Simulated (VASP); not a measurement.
# AlAsC in VASP: single point with RPBE+D3(BJ)

Aim: the single point of AlAsC with RPBE+D3(BJ).

Program: VASP 6.6.1. These are calculated values, not measurements. Logs are shortened: lines on timing, memory, paths and dates and some standing lists are left out, and cuts for length are marked.

**1. The cell of the first run**

The cell holds a slab with vacuum, 3 atoms: a = 4.038 Å, b = 4.038 Å, c = 15.959 Å, α = 90.00°, β = 90.00°, γ = 120.00°.

**2. Single point, RPBE+D3(BJ), collinear spin**

File INCAR:

```
ALGO = Normal
DIPOL = 0.5 0.5 0.300
EDIFF = 1E-6
ENCUT = 520
GGA = RP
GGA_COMPAT = F
IDIPOL = 3
ISIF = 2
ISMEAR = 0
ISPIN = 2
IVDW = 12
LASPH = T
LCHARG = F
LDIPOL = T
LORBIT = 11
LREAL = F
LWAVE = F
MAGMOM = 0 0 2
NBANDS = 17
NELM = 200
NELMDL = -8
PREC = Accurate
SIGMA = 0.05
```

File KPOINTS:

```
k-points
0
Gamma
  9 9 1
```

File POSCAR:

```
AlAsC
1.0
    4.0381638196      0.0000000000      0.0000000000
   -2.0190819098      3.4971524524      0.0000000000
    0.0000000000      0.0000000000     15.9586387100
Al As C
1 1 1
Direct
    0.3333333333      0.6666666667      0.2793871577
    0.6666666667      0.3333333333      0.2506479451
    0.5555555556      1.5555555556      0.3688683637
```

Potentials or basis: VASP PAW PBE potentials, release 64 (Al, As, C).

On the command line:

```
$ cat potpaw_PBE.64/Al/POTCAR potpaw_PBE.64/As/POTCAR potpaw_PBE.64/C/POTCAR > POTCAR
$ mpirun -np 1 vasp_std > vasp.out
```

OUTCAR:

```text
EDIFF = 1E-6
   ENCUT = 520
   GGA = RP
   ISIF = 2
   ISMEAR = 0
   ISPIN = 2
   IVDW = 12
   LASPH = T
   LORBIT = 11
   LREAL = F
   NELM = 200
   NELMDL = -8
   PREC = Accurate
 IVDW          = 12

 ion  position               nearest neighbor table
   1  0.333  0.667  0.279-   3 1.86   2 2.38   2 2.38   2 2.38
   2  0.667  0.333  0.251-   3 2.23   1 2.38   1 2.38   1 2.38
   3  0.556  0.556  0.369-   1 1.86   2 2.23

  LATTYP: Found a hexagonal cell.
 ALAT       =     4.0381638196
 C/A-ratio  =     3.9519542601

  Lattice vectors:

 A1 = (   4.0381638196,   0.0000000000,   0.0000000000)
 A2 = (  -2.0190819098,   3.4971524524,   0.0000000000)
 A3 = (   0.0000000000,   0.0000000000,  15.9586387100)

Analysis of symmetry for initial positions (statically):
=====================================================================
 Subroutine PRICEL returns:
 Original cell was already a primitive cell.

 Routine SETGRP: Setting up the symmetry group for a
 hexagonal supercell.

 Subroutine GETGRP returns: Found  1 space group operations
 (whereof  1 operations were pure point group operations)
 out of a pool of 24 trial point group operations.

The static configuration has the point symmetry C_1 .

Analysis of symmetry for dynamics (positions and initial velocities):
=====================================================================
 Subroutine PRICEL returns:
 Original cell was already a primitive cell.

 Routine SETGRP: Setting up the symmetry group for a
 hexagonal supercell.

 Subroutine GETGRP returns: Found  1 space group operations
 (whereof  1 operations were pure point group operations)
 out of a pool of 24 trial point group operations.

The dynamic configuration has the point symmetry C_1 .

Analysis of structural, dynamic, and magnetic symmetry:
=====================================================================
 Subroutine PRICEL returns:
 Original cell was already a primitive cell.

 Routine SETGRP: Setting up the symmetry group for a
 hexagonal supercell.

 Subroutine GETGRP returns: Found  1 space group operations
 (whereof  1 operations were pure point group operations)
 out of a pool of 24 trial point group operations.

The overall configuration has the point symmetry C_1 .

 Subroutine INISYM returns: Found  1 space group operations
 (whereof  1 operations are pure point group operations),
 and found     1 'primitive' translations

----------------------------------------------------------------------------------------

                                     Primitive cell

  volume of cell :     225.3691

  direct lattice vectors                    reciprocal lattice vectors
     4.038163820  0.000000000  0.000000000     0.247637304  0.142973464  0.000000000
    -2.019081910  3.497152452  0.000000000     0.000000000  0.285946928  0.000000000
     0.000000000  0.000000000 15.958638710     0.000000000  0.000000000  0.062661986

  length of vectors
     4.038163820  4.038163820 15.958638710     0.285946928  0.285946928  0.062661986

  position of ions in fractional coordinates (direct lattice)
     0.333333333  0.666666667  0.279387158
     0.666666667  0.333333333  0.250647945
     0.555555556  0.555555556  0.368868364

  ion indices of the primitive-cell ions
   primitive index   ion index
                 1           1
                 2           2
                 3           3

----------------------------------------------------------------------------------------

 KPOINTS: k-points

Automatic generation of k-mesh.
 Grid dimensions read from file:
 generate k-points for:    9    9    1

 Generating k-lattice:

  Cartesian coordinates                     Fractional coordinates (reciprocal lattice)
     0.027515256  0.015885940  0.000000000     0.111111111  0.000000000  0.000000000
     0.000000000  0.031771881  0.000000000     0.000000000  0.111111111  0.000000000
     0.000000000  0.000000000  0.062661986     0.000000000  0.000000000  1.000000000

  Length of vectors
     0.031771881  0.031771881  0.062661986

  Shift w.r.t. Gamma in fractional coordinates (k-lattice)
     0.000000000  0.000000000  0.000000000

 Subroutine IBZKPT returns following result:
 ===========================================

 Found     41 irreducible k-points:

 Following reciprocal coordinates:
            Coordinates               Weight
  0.000000  0.000000  0.000000      1.000000
  0.111111  0.000000  0.000000      2.000000
  0.000000  0.111111  0.000000      2.000000
 -0.111111  0.111111  0.000000      2.000000
  0.222222  0.000000  0.000000      2.000000
  0.000000  0.222222  0.000000      2.000000
[... 16 lines left out ...]
  0.333333  0.111111  0.000000      2.000000
 -0.111111  0.444444  0.000000      2.000000
 [... further k-points ...]
   k-points           NKPTS =     41   k-points in BZ     NKDIM =     41   number of bands    NBANDS=     17
   number of dos      NEDOS =    301   number of ions     NIONS =      3
   total plane-waves  NPLWV = 108000
   dimension x,y,z NGX =    30 NGY =   30 NGZ =  120
   dimension x,y,z NGXF=    60 NGYF=   60 NGZF=  240
   ions per type =               1   1   1
   NGX,Y,Z   is equivalent  to a cutoff of  12.35, 12.35, 12.50 a.u.
   NGXF,Y,Z  is equivalent  to a cutoff of  24.70, 24.70, 25.00 a.u.
 SYSTEM =  unknown system
   PREC   = accura    normal or accurate (medium, high low for compatibility)
   ISTART =      0    job   : 0-new  1-cont  2-samecut
   ICHARG =      2    charge: 1-file 2-atom 10-const
   ISPIN  =      2    spin polarized calculation?
   LNONCOLLINEAR =      F non collinear calculations
   LSORBIT =      F    spin-orbit coupling
   LASPH  =      T    aspherical Exc in radial PAW
   ENCUT  =  520.0 eV  38.22 Ry    6.18 a.u.   7.51  7.51 29.67*2*pi/ulx,y,z
   NELM   =    200;   NELMIN=  2; NELMDL= -8     # of ELM steps
   EDIFF  = 0.1E-05   stopping-criterion for ELM
   LREAL  =      F    real-space projection
   EDIFFG = 0.1E-04   stopping-criterion for IOM
   NSW    =      0    number of steps for IOM
   IBRION =     -1    ionic relax: 0-MD 1-quasi-New 2-CG
   NFREE  =      0    steps in history (QN), initial steepest desc. (CG)
   ISIF   =      2    stress and relaxation
   ISYM   =      2    0-nonsym 1-usesym 2-fastsym
   POTIM  = 0.5000    time-step for ionic-motion
   TEBEG  =    0.0;   TEEND  =   0.0 temperature during run
   PSTRESS=    0.0 pullay stress
   NELECT =      12.0000    total number of electrons
   NUPDOWN=      -1.0000    fix difference up-down
   EMIN   =  10.00;   EMAX   =-10.00  energy-range for DOS
   EFERMI =   0.00;   METHOD = LEGACY
   ISMEAR =     0;   SIGMA  =   0.05  broadening in eV -4-tet -1-fermi 0-gaus
   EFERMI_NEDOS =   21; number of points for ismear=-14 and -15
   IALGO  =     38    algorithm
   IMIX   =      4    mixing-type and parameters
     AMIX     =   0.40;   BMIX     =  1.00
     AMIX_MAG =   1.60;   BMIX_MAG =  1.00
  volume/ion in A,a.u.               =      75.12       506.96
  Fermi-wavevector in a.u.,A,eV,Ry     =   0.615891  1.163865  5.160984  0.379322
  Thomas-Fermi vector in A             =   1.673423
   LORBIT       =     11    0 simple, 1 ext, 2 COOP (PROOUT), +10 PAW based schemes
   GGA     = RP    functional components
   LHFCALC =     F    Hartree Fock is set to
   AEXX    =    0.0000 exact exchange contribution
   IVDW    =    12    specifies the selected vdW correction
   LEPSILON=     F    determine dielectric tensor
   LRPA    =     F    only Hartree local field effects (RPA)
 spin polarized calculation
 Gauss-broadening in eV      SIGMA  =   0.05
  energy-cutoff  :      520.00
  volume of cell :      225.37
 maximum number of plane-waves:      6125
 NGX is ok and might be reduce to    30
   NGX = 15   NGY = 15   NGZ = 59

 number of electron      11.9999999 magnetization       1.9817656

 dipolmoment           0.000000      0.000000      0.123619 electrons x Angstroem

 Free energy of the ion-electron system (eV)
  ---------------------------------------------------
  ext. energy  EPLUGINS =         0.00000000
  ---------------------------------------------------
  free energy    TOTEN  =       -11.79994314 eV

  energy without entropy =      -11.79936357  energy(sigma->0) =      -11.79965336

 E-fermi :  -2.8818     XC(G=0):  -3.0509

 val. band max:       -2.9020807798   @ k =  -0.4444   0.4444   0.0000
 cond. band min:      -2.7767462688   @ k =   0.0000   0.4444   0.0000
 fundamental gap:      0.1253345109
 Fermi energy:        -2.8818272445

 spin component 1

 k-point     1 :       0.0000    0.0000    0.0000
  band No.  band energies     occupation
      1     -15.9511      1.00000
      2     -11.9181      1.00000
      3      -5.6327      1.00000
      4      -5.0464      1.00000
      5      -4.6246      1.00000
      6      -4.5331      1.00000
[... 457 lines left out ...]
      4      -6.2698      1.00000
      5      -5.2056      1.00000
      6      -4.3586      1.00000
[... 9 lines left out ...]
     16       5.8557      0.00000
     17       6.4634      0.00000

 [... further k-points ...]

 spin component 2

 k-point     1 :       0.0000    0.0000    0.0000
  band No.  band energies     occupation
      1     -15.4058      1.00000
      2     -10.5366      1.00000
      3      -4.8864      1.00000
      4      -4.4829      1.00000
      5      -4.2433      1.00000
      6      -2.9041      0.73582
[... 457 lines left out ...]
      4      -5.7230      1.00000
      5      -4.5635      1.00000
      6      -2.3447      0.00000
[... 9 lines left out ...]
     16       6.0384      0.00000
     17       6.7133      0.00000

 [... further k-points ...]

------------------------ aborting loop because EDIFF is reached ----------------------------------------

 vacuum level on the upper side and lower side of the slab       (xc-potential included)         0.766        -0.772

 Edisp (eV)   -2.22306

 E8    (eV) :    -1.4006

  FORCE on cell =-STRESS in cart. coord.  units (eV):
  Direction    XX          YY          ZZ          XY          YZ          ZX
  --------------------------------------------------------------------------------------
  -------------------------------------------------------------------------------------
  Total       1.59694     0.77898    -0.11002    -0.77259    -1.53285     2.22867
  in kB      11.35283     5.53790    -0.78213    -5.49247   -10.89721    15.84392
  external pressure =        5.37 kB  Pullay stress =        0.00 kB

 VOLUME and BASIS-vectors are now :
 -----------------------------------------------------------------------------
  energy-cutoff  :      520.00
  volume of cell :      225.37
      direct lattice vectors                 reciprocal lattice vectors
     4.038163820  0.000000000  0.000000000     0.247637304  0.142973464  0.000000000
    -2.019081910  3.497152452  0.000000000     0.000000000  0.285946928  0.000000000
     0.000000000  0.000000000 15.958638710     0.000000000  0.000000000  0.062661986

 POSITION                                       TOTAL-FORCE (eV/Angst)
 -----------------------------------------------------------------------------------
     -0.00000      2.33143      4.45864        -1.411341      0.659259     -0.359112
      2.01908      1.16572      4.00000        -0.113243      0.313616      0.326851
      1.12171      1.94286      5.88664         1.524584     -0.972875      0.032262
 -----------------------------------------------------------------------------------
    total drift:                                0.000077     -0.000046      0.000117

  FREE ENERGIE OF THE ION-ELECTRON SYSTEM (eV)
  ---------------------------------------------------
  free  energy   TOTEN  =       -14.0230054590 eV

  energy  without entropy=      -14.0224258883  energy(sigma->0) =      -14.02271567

 vacuum level on the upper side and lower side of the slab         3.059         1.426

 total charge

# of ion       s       p       d       tot
------------------------------------------
    1        0.419   0.414   0.000   0.833
    2        1.209   1.630   0.036   2.876
    3        0.969   1.217   0.000   2.186
--------------------------------------------------
tot          2.598   3.261   0.036   5.895

 magnetization (x)

# of ion       s       p       d       tot
------------------------------------------
    1        0.024   0.061   0.000   0.085
    2        0.004   0.056   0.009   0.069
    3        0.066   0.757   0.000   0.823
--------------------------------------------------
tot          0.094   0.874   0.009   0.977
```

It took 8.3 min on 1 thread of Intel Xeon Platinum 8259CL at 2.50GHz (Skylake/Cascade Lake), shared host; peak memory 0.55 GiB.

Results:

- Free energy: -14.0230 eV
- Largest force: 1.809 eV/Å
- Band gap on the k mesh: zero (filled and empty bands overlap)
- Net moment: 1.98 μB per cell
- Site moments: Al +0.09; As +0.07; C +0.82 μB
- Valence electrons inside the program's atomic spheres: Al 0.83; As 2.88; C 2.19
- Dispersion energy per atom: -0.741 eV

Forces in eV/Å, atoms in the order of the input:
```
Al  -1.411  0.659 -0.359
As  -0.113  0.314  0.327
C    1.525 -0.973  0.032
```

Caveat: the PAW data sets were made with another functional, which shifts forces and pressure a little.

The gap in the log of VASP goes by the Fermi energy; the results here count the filled bands.